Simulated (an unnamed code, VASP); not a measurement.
Two plane-wave programs on SnO2

```
Sn O
1.0
     4.74346    0.00000    0.00000
     0.00000    4.74322    0.00000
     0.00000    0.00000    3.19780
Sn O
2 4
Direct
  0.50000 0.50000 0.50000
  0.00000 0.00000 0.00000
  0.30569 0.30582 0.00000
  0.80569 0.19418 0.50000
  0.19431 0.80582 0.50000
  0.69431 0.69418 0.00000
```

Alike in both runs: functional r2SCAN; dispersion rVV10; k mesh 6 × 6 × 8; occupations gaussian, width 0.02 eV; no spin polarisation.

The unnamed code relaxed the structure, and its values are those at the end. VASP's run is a single point on that final structure, the one shown.

|  | VASP | unnamed code |
| --- | --- | --- |
| version | VASP 6.6.1 | unnamed code |
| potentials or method | VASP PAW PBE potentials, release 64 (Sn_d, O) | scalar-relativistic, plane waves, PAW |
| plane-wave cutoff (eV) | 660 | 500 |
| valence electrons in the cell | 52 | 52 |

The unnamed code gave:

```
gap on the k mesh at the Fermi level (eV) : 1.84
least direct gap on the mesh (eV)         : 1.84
pressure (GPa)                            : 0.0
rms of the force components (eV/Å)        : 0.000
```

Which values does VASP return?

gap on the k mesh at the Fermi level (eV): 1.86; least direct gap on the mesh (eV): 1.86; pressure (GPa): 1.2; rms of the force components (eV/Å): 0.014.

VASP's potentials were made for PBE, not for r2SCAN.

Cost of the runs:

- unnamed code: 45 s of wall time on 4 threads of an Intel Xeon Platinum 8259CL (Skylake/Cascade Lake), started by `dft run input.yaml --threads 4 --pin off --max-ram 10240MiB --backend cpu --events-out ev --progress --plain --runs-dir out`.

Each time is that of a single run on a shared host, so it is rough. The unnamed code's time covers its whole relaxation, of 5 steps. The unnamed code was a development build.
